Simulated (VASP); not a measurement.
# Si (R-3m) in VASP: further runs

Runs on Si. Level: PBEsol. Tasks: relaxation of cell and atoms, single point.

All numbers are computed with VASP 6.6.1; they aren't measurements. Logs are shortened: lines on timing, memory, paths and dates and some standing lists are left out, and cuts for length are marked.

## (1) The cell of the first run

It takes space group R-3m (No. 166, trigonal). Conventional cell: a = 3.444 Å, b = 3.444 Å, c = 4.596 Å, α = 90.00°, β = 90.00°, γ = 120.00°. Si (site symmetry -3m) has 6 Si at 2.51 Å within 3.3 Å.

## (2) Relaxation of cell and atoms, PBEsol

INCAR reads:

```
PREC     = Accurate       # precision mode
ENCUT    = 600            # plane-wave cutoff, eV
EDIFF    = 1E-6           # SCF threshold, eV
ISMEAR   = 0              # smearing method
SIGMA    = 0.1            # smearing width, eV
LREAL    = F              # projectors in reciprocal space
LASPH    = T              # aspherical terms in the spheres
NELM     = 60             # most SCF steps
ALGO     = Normal         # electronic algorithm
ISIF     = 3              # what is computed and relaxed
LWAVE    = F              # write WAVECAR
LCHARG   = F              # write CHGCAR
GGA      = PS             # functional
IBRION   = 2              # ionic algorithm
NSW      = 100            # ionic steps
EDIFFG   = -0.01          # ionic threshold
```

KPOINTS reads:

```
Automatic mesh
0
Gamma
  21 21 21
```

POSCAR reads:

```
Si
1.0
    1.7221980655      0.9943115167      1.5319915774
   -1.7221980655      0.9943115167      1.5319915774
    0.0000000000     -1.9886230335      1.5319915774
Si
1
Direct
    0.5000000000      0.5000000000      0.5000000000
```

Potentials or basis: VASP PAW PBE potentials, release 64 (Si).

Run with:

```bash
cat potpaw_PBE.64/Si/POTCAR > POTCAR
mpirun -np 1 vasp_std > vasp.out
```

OUTCAR:

```text
PREC = Accurate
   ENCUT = 600
   EDIFF = 1E-6
   ISMEAR = 0
   LREAL = F
   LASPH = T
   NELM = 60
   ISIF = 3
   GGA = PS
   IBRION = 2
   NSW = 100
   EDIFFG = -0.01

 ion  position               nearest neighbor table
   1  0.500  0.500  0.500-

  LATTYP: Found a trigonal (rhomboedric) cell.
 ALAT       =     2.5103027232
 COS(alpha) =     0.0586654579

  Lattice vectors:

 A1 = (   1.7221980655,   0.9943115167,   1.5319915774)
 A2 = (  -1.7221980655,   0.9943115167,   1.5319915774)
 A3 = (   0.0000000000,  -1.9886230335,   1.5319915774)

Analysis of symmetry for initial positions (statically):
=====================================================================
 Subroutine PRICEL returns:
 Original cell was already a primitive cell.

 Routine SETGRP: Setting up the symmetry group for a
 trigonal (rhombohedral) supercell.

 Subroutine GETGRP returns: Found 12 space group operations
 (whereof 12 operations were pure point group operations)
 out of a pool of 12 trial point group operations.

The static configuration has the point symmetry D_3d.

Analysis of symmetry for dynamics (positions and initial velocities):
=====================================================================
 Subroutine PRICEL returns:
 Original cell was already a primitive cell.

 Routine SETGRP: Setting up the symmetry group for a
 trigonal (rhombohedral) supercell.

 Subroutine GETGRP returns: Found 12 space group operations
 (whereof 12 operations were pure point group operations)
 out of a pool of 12 trial point group operations.

The dynamic configuration has the point symmetry D_3d.

 Subroutine INISYM returns: Found 12 space group operations
 (whereof 12 operations are pure point group operations),
 and found     1 'primitive' translations

----------------------------------------------------------------------------------------

                                     Primitive cell

  volume of cell :      15.7403

  direct lattice vectors                    reciprocal lattice vectors
     1.722198065  0.994311517  1.531991577     0.290326653  0.167620171  0.217581701
    -1.722198065  0.994311517  1.531991577    -0.290326653  0.167620171  0.217581701
     0.000000000 -1.988623033  1.531991577     0.000000000 -0.335240342  0.217581701

  length of vectors
     2.510302723  2.510302723  2.510302723     0.399659710  0.399659710  0.399659710

  position of ions in fractional coordinates (direct lattice)
     0.500000000  0.500000000  0.500000000

  ion indices of the primitive-cell ions
   primitive index   ion index
                 1           1

----------------------------------------------------------------------------------------

 KPOINTS: Automatic mesh

Automatic generation of k-mesh.
 Grid dimensions read from file:
 generate k-points for:   21   21   21

 Generating k-lattice:

  Cartesian coordinates                     Fractional coordinates (reciprocal lattice)
     0.013825079  0.007981913  0.010361033     0.047619048 -0.000000000  0.000000000
    -0.013825079  0.007981913  0.010361033    -0.000000000  0.047619048  0.000000000
     0.000000000 -0.015963826  0.010361033     0.000000000  0.000000000  0.047619048

  Length of vectors
     0.019031415  0.019031415  0.019031415

  Shift w.r.t. Gamma in fractional coordinates (k-lattice)
     0.000000000  0.000000000  0.000000000

 Subroutine IBZKPT returns following result:
 ===========================================

 Found    891 irreducible k-points:

 Following reciprocal coordinates:
            Coordinates               Weight
  0.000000  0.000000  0.000000      1.000000
  0.047619  0.000000  0.000000      6.000000
  0.095238  0.000000 -0.000000      6.000000
  0.142857 -0.000000  0.000000      6.000000
  0.190476  0.000000 -0.000000      6.000000
  0.238095 -0.000000  0.000000      6.000000
[... 16 lines left out ...]
 -0.428571  0.047619 -0.000000     12.000000
 -0.380952  0.047619  0.000000     12.000000
 [... further k-points ...]
   k-points           NKPTS =    891   k-points in BZ     NKDIM =    891   number of bands    NBANDS=      6
   number of dos      NEDOS =    301   number of ions     NIONS =      1
   total plane-waves  NPLWV =   8000
   dimension x,y,z NGX =    20 NGY =   20 NGZ =   20
   dimension x,y,z NGXF=    40 NGYF=   40 NGZF=   40
   ions per type =               1
   NGX,Y,Z   is equivalent  to a cutoff of  13.25, 13.25, 13.25 a.u.
   NGXF,Y,Z  is equivalent  to a cutoff of  26.49, 26.49, 26.49 a.u.
 SYSTEM =  unknown system
   PREC   = accura    normal or accurate (medium, high low for compatibility)
   ISTART =      0    job   : 0-new  1-cont  2-samecut
   ICHARG =      2    charge: 1-file 2-atom 10-const
   ISPIN  =      1    spin polarized calculation?
   LNONCOLLINEAR =      F non collinear calculations
   LSORBIT =      F    spin-orbit coupling
   LASPH  =      T    aspherical Exc in radial PAW
   ENCUT  =  600.0 eV  44.10 Ry    6.64 a.u.   5.01  5.01  5.01*2*pi/ulx,y,z
   NELM   =     60;   NELMIN=  2; NELMDL= -5     # of ELM steps
   EDIFF  = 0.1E-05   stopping-criterion for ELM
   LREAL  =      F    real-space projection
   EDIFFG = -.1E-01   stopping-criterion for IOM
   NSW    =    100    number of steps for IOM
   IBRION =      2    ionic relax: 0-MD 1-quasi-New 2-CG
   NFREE  =      1    steps in history (QN), initial steepest desc. (CG)
   ISIF   =      3    stress and relaxation
   ISYM   =      2    0-nonsym 1-usesym 2-fastsym
   POTIM  = 0.5000    time-step for ionic-motion
   TEBEG  =    0.0;   TEEND  =   0.0 temperature during run
   PSTRESS=    0.0 pullay stress
   NELECT =       4.0000    total number of electrons
   NUPDOWN=      -1.0000    fix difference up-down
   EMIN   =  10.00;   EMAX   =-10.00  energy-range for DOS
   EFERMI =   0.00;   METHOD = LEGACY
   ISMEAR =     0;   SIGMA  =   0.10  broadening in eV -4-tet -1-fermi 0-gaus
   EFERMI_NEDOS =   21; number of points for ismear=-14 and -15
   IALGO  =     38    algorithm
   IMIX   =      4    mixing-type and parameters
     AMIX     =   0.40;   BMIX     =  1.00
     AMIX_MAG =   1.60;   BMIX_MAG =  1.00
  volume/ion in A,a.u.               =      15.74       106.22
  Fermi-wavevector in a.u.,A,eV,Ry     =   1.036948  1.959548 14.629824  1.075262
  Thomas-Fermi vector in A             =   2.171363
   LORBIT       =      0    0 simple, 1 ext, 2 COOP (PROOUT), +10 PAW based schemes
   GGA     = PS    functional components
   LHFCALC =     F    Hartree Fock is set to
   AEXX    =    0.0000 exact exchange contribution
   IVDW    =     0    specifies the selected vdW correction
   LEPSILON=     F    determine dielectric tensor
   LRPA    =     F    only Hartree local field effects (RPA)
 conjugate gradient relaxation of ions
 non-spin polarized calculation
 Gauss-broadening in eV      SIGMA  =   0.10
  energy-cutoff  :      600.00
  volume of cell :       15.74
 maximum number of plane-waves:       538
   NGX =  9   NGY =  9   NGZ =  9

--------------------------------------- Ionic step        1  -------------------------------------------

 number of electron       4.0000001 magnetization

 Free energy of the ion-electron system (eV)
  ---------------------------------------------------
  ext. energy  EPLUGINS =         0.00000000
  ---------------------------------------------------
  free energy    TOTEN  =        -5.48368155 eV

  energy without entropy =       -5.48146145  energy(sigma->0) =       -5.48257150

------------------------ aborting loop because EDIFF is reached ----------------------------------------

  FORCE on cell =-STRESS in cart. coord.  units (eV):
  Direction    XX          YY          ZZ          XY          YZ          ZX
  --------------------------------------------------------------------------------------
  -------------------------------------------------------------------------------------
  Total        0.0831456      0.0831456     -0.0313195     -0.0000000      0.0000000      0.0000000
  in kB        8.4632382      8.4632382     -3.1879532     -0.0000000      0.0000000      0.0000000
  external PRESSURE =       4.5795077 kB  Pullay stress =       0.0000000 kB

 VOLUME and BASIS-vectors are now :
 -----------------------------------------------------------------------------
  energy-cutoff  :      600.00
  volume of cell :       15.74
      direct lattice vectors                 reciprocal lattice vectors
     1.722198065  0.994311517  1.531991577     0.290326653  0.167620171  0.217581701
    -1.722198065  0.994311517  1.531991577    -0.290326653  0.167620171  0.217581701
     0.000000000 -1.988623033  1.531991577     0.000000000 -0.335240342  0.217581701
[... 211 lines left out ...]
 POSITION                                       TOTAL-FORCE (eV/Angst)
 -----------------------------------------------------------------------------------
      0.00000     -0.00000      2.25924         0.000000      0.000000      0.000000
 -----------------------------------------------------------------------------------
    total drift:                                0.000000     -0.000000     -0.000000

  FREE ENERGIE OF THE ION-ELECTRON SYSTEM (eV)
  ---------------------------------------------------
  free  energy   TOTEN  =        -5.4853407973 eV

  energy  without entropy=       -5.4836858094  energy(sigma->0) =       -5.48451330

--------------------------------------- Ionic step        8  -------------------------------------------

 number of electron       4.0000001 magnetization

 Free energy of the ion-electron system (eV)
  ---------------------------------------------------
  ext. energy  EPLUGINS =         0.00000000
  ---------------------------------------------------
  free energy    TOTEN  =        -5.48534995 eV

  energy without entropy =       -5.48369790  energy(sigma->0) =       -5.48452393

 E-fermi :   8.4702     XC(G=0): -10.7799

 val. band max:        8.4481004112   @ k =   0.3810   0.3333   0.3333
 cond. band min:       8.4710297673   @ k =  -0.1905   0.2381   0.0476
 fundamental gap:      0.0229293561
 Fermi energy:         8.4702413596

 k-point     1 :       0.0000    0.0000    0.0000
  band No.  band energies     occupation
      1      -4.8967      2.00000
      2      15.9818      0.00000
      3      15.9818      0.00000
      4      16.2079      0.00000
      5      16.2079      0.00000
      6      16.5465      0.00000

 k-point     2 :       0.0476    0.0000    0.0000
  band No.  band energies     occupation
      1      -4.8455      2.00000
      2      14.4866      0.00000
      3      16.0060      0.00000
      4      16.2674      0.00000
      5      16.4604      0.00000
      6      17.7518      0.00000
[... 181 lines left out ...]
 k-point    23 :      -0.4286    0.0476   -0.0000
  band No.  band energies     occupation
      1      -0.8709      2.00000
      2       2.7909      2.00000
      3      17.1694      0.00000
      4      19.3672      0.00000
      5      20.2034      0.00000
      6      23.1577      0.00000

 k-point    24 :      -0.3810    0.0476    0.0000
  band No.  band energies     occupation
      1      -1.6344      2.00000
      2       3.9190      2.00000
      3      16.7072      0.00000
      4      18.8658      0.00000
      5      19.8322      0.00000
      6      23.9627      0.00000

 [... further k-points ...]

------------------------ aborting loop because EDIFF is reached ----------------------------------------

  FORCE on cell =-STRESS in cart. coord.  units (eV):
  Direction    XX          YY          ZZ          XY          YZ          ZX
  --------------------------------------------------------------------------------------
  -------------------------------------------------------------------------------------
  Total       -0.0000249     -0.0000249      0.0010585     -0.0000000     -0.0000000     -0.0000000
  in kB       -0.0025193     -0.0025193      0.1069858     -0.0000000     -0.0000000     -0.0000000
  external PRESSURE =       0.0339824 kB  Pullay stress =       0.0000000 kB

 VOLUME and BASIS-vectors are now :
 -----------------------------------------------------------------------------
  energy-cutoff  :      600.00
  volume of cell :       15.85
      direct lattice vectors                 reciprocal lattice vectors
     1.743302827  1.006496356  1.505722554     0.286811902  0.165590929  0.221377659
    -1.743302827  1.006496356  1.505722554    -0.286811902  0.165590929  0.221377659
     0.000000000 -2.012992713  1.505722554     0.000000000 -0.331181858  0.221377659

 POSITION                                       TOTAL-FORCE (eV/Angst)
 -----------------------------------------------------------------------------------
      0.00000     -0.00000      2.25858         0.000000      0.000000     -0.000000
 -----------------------------------------------------------------------------------
    total drift:                                0.000000     -0.000000     -0.000000

  FREE ENERGIE OF THE ION-ELECTRON SYSTEM (eV)
  ---------------------------------------------------
  free  energy   TOTEN  =        -5.4853499518 eV

  energy  without entropy=       -5.4836979030  energy(sigma->0) =       -5.48452393

 reached required accuracy - stopping structural energy minimisation
```

It took 5.5 min on 1 thread of Intel Xeon 8259CL, shared host; peak memory 0.2 GiB.

Results:

```
Free energy                           : -5.4853 eV
Relaxed volume                        : 15.85 Å³/atom
Relaxed cell                          : a = 2.514 Å, b = 2.514 Å, c = 2.514 Å, α = 87.81°, β = 87.81°, γ = 87.81°
Space group after relaxing (to 0.1 Å) : R-3m (No. 166)
Energy gained by relaxing             : 1.7 meV/atom
Ionic steps                           : 8
Pressure after relaxing               : 0.0 GPa
Band gap on the k mesh                : zero (bands 2 and 3 overlap by 10.04 eV)
```

Step by step:
| step | energy change (eV) | largest force (eV/Å) | pressure (GPa) | volume (Å³) |
| --- | --- | --- | --- | --- |
| 1 | 0.0000 | 0.0000 | 0.46 | 15.74 |
| 2 | -0.0005 | 0.0000 | -0.18 | 15.84 |
| 3 | -0.0006 | 0.0000 | -0.70 | 15.93 |
| 4 | -0.0009 | 0.0000 | -0.67 | 15.93 |
| 5 | -0.0015 | 0.0000 | -0.59 | 15.94 |
| 6 | -0.0015 | 0.0000 | -0.57 | 15.94 |
| 7 | -0.0017 | 0.0000 | -0.14 | 15.87 |
| 8 | -0.0017 | 0.0000 | 0.00 | 15.85 |

Final structure:
```
Si
1.0
     1.74330    1.00650    1.50572
    -1.74330    1.00650    1.50572
     0.00000   -2.01299    1.50572
Si
1
Direct
  0.50000 0.50000 0.50000
```

Caveat: the PAW data sets were made with another functional, which shifts forces and pressure a little.

## (3) Single point, PBEsol

INCAR reads:

```
SYSTEM = Si
  PREC = Accurate
  ENCUT = 520
  EDIFF = 1E-6
  ISMEAR = 0
  SIGMA = 0.1
  LREAL = .False.
  LASPH = .True.
  NELM = 100
  ALGO = Normal
  ISIF = 2
  LWAVE = .False.
  LCHARG = .False.
  GGA = PS
  NBANDS = 13
```

KPOINTS reads:

```
regular mesh
0
Gamma
  21 21 21
  0 0 0
```

POSCAR reads:

```
Si
1.0
    1.3465835953      0.7774504013      6.6931123658
   -1.3465835953      0.7774504013      6.6931123658
    0.0000000000     -1.5549008025      6.6931123658
Si
3
Direct
    0.0000000000      0.0000000000      0.0000000000
    0.2224366778      0.2224366778      0.2224366778
    0.7775633222      0.7775633222      0.7775633222
```

Potentials or basis: VASP PAW PBE potentials, release 64 (Si).

Run with:

```bash
cat potpaw_PBE.64/Si/POTCAR > POTCAR
mpirun -np 1 vasp_std > vasp.out
```

Run time: 59 min. Hardware: 1 thread of Intel Xeon 8259CL, shared host; peak memory 0.65 GiB.

The run converged. Its results:

```
Free energy            : -16.0630 eV
Pressure               : 0.1 GPa
Largest force          : 0.006 eV/Å
Band gap on the k mesh : zero (bands 6 and 7 overlap by 12.41 eV)
```

Forces in eV/Å, atoms in the order of the input:
```
Si   0.000  0.000  0.000
Si   0.000  0.000  0.006
Si   0.000  0.000 -0.006
```

Levels at points of the mesh, in eV from the Fermi level:
```tsv
k point	band 3	band 4	band 5	band 6	band 7	band 8	band 9	band 10
(0.00, 0.00, 0.00)	-11.51	-2.16	-2.13	9.08	9.08	9.35	9.35	10.53
```

Caveat: the PAW data sets were made with another functional, which shifts forces and pressure a little.

The gap in the log of VASP goes by the Fermi energy; the results here count the filled bands.